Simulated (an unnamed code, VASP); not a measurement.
**AlAs in VASP and in the unnamed code**

```
Al As
1.0
     0.00000    2.88591    2.88591
     2.88591    0.00000    2.88591
     2.88591    2.88591    0.00000
Al As
1 1
Direct
  0.00000 0.00000 0.00000
  0.75000 0.75000 0.75000
```

Change from the starting cell: volume scaled by 1.06, crystal datasets.

Alike in both runs: task electric field gradients; functional PBE; k mesh 10 × 10 × 10; occupations fermi-dirac, width 0.05 eV; no spin polarisation.

```csv
,VASP,unnamed code
version,VASP 6.6.1,unnamed code
potentials or method,"VASP PAW PBE potentials, release 64 (Al, As), cutoff 400 eV","all-electron PAW with datasets made for the crystal, scalar-relativistic"
```

The unnamed code gave:

- pressure (GPa): -1.5

Q: Which values does VASP return?

A: Pressure (GPa): -1.3.

The unnamed code ran all-electron here, and VASP with PAW potentials.
